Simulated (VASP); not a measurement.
The system is HfGe.

```xyz
2
Lattice="3.5958 0.0000 0.0000 0.0000 3.5958 0.0000 0.0000 0.0000 3.5958" Properties=species:S:1:pos:R:3 pbc="T T T"
Hf    0.0000    0.0000    0.0000
Ge    1.7979    1.7979    1.7979
```

| Property | Result |
| --- | --- |
| Program | VASP 6.6.1 |
| Task | relaxation of cell and atoms |
| Functional | HF |
| Potentials or basis | VASP PAW PBE potentials, release 64 (Hf_pv, Ge_d) |
| Cutoff | 500 eV |
| k mesh | 4 × 4 × 4 |
| Occupations | fermi-dirac, width 0.05 eV |
| Spin | no spin polarisation |

At the start: pressure -13.0 GPa; volume 23.25 Å³/atom.

**Question.** Where does the relaxation end?

**Answer.** Over 4 steps the energy falls by 149.1 meV/atom and the volume is 20.02 Å³/atom (-13.9 %); space group Pm-3m (No. 221, to 0.1 Å) before and after.

The path:
| step | energy change (eV) | largest force (eV/Å) | pressure (GPa) | volume (Å³) |
| --- | --- | --- | --- | --- |
| 1 | 0.0000 | 0.0000 | -13.02 | 46.49 |
| 2 | 0.0027 | 0.0000 | 21.18 | 34.91 |
| 3 | -0.2980 | 0.0000 | -0.42 | 40.16 |
| 4 | -0.2982 | 0.0000 | -0.02 | 40.03 |

Final structure:
```xyz
2
Lattice="3.4209 0.0000 0.0000 0.0000 3.4209 0.0000 0.0000 0.0000 3.4209" Properties=species:S:1:pos:R:3 pbc="T T T"
Hf    0.0000    0.0000    0.0000
Ge    1.7105    1.7105    1.7105
```

Caveat: the k points lie up to 0.46 Å⁻¹ apart in the final cell, too coarse for converged energies and pressures of a metal; the PAW data sets were made with another functional, which shifts forces and pressure a little.

The HF cell relaxation behind this (2 atoms in its input) took 39 min on one MPI rank of Intel Xeon Platinum 8559C (Emerald Rapids). Launch command: `mpirun -np 1 vasp_std > vasp.out`. The host was shared with other jobs, which can slow a run.
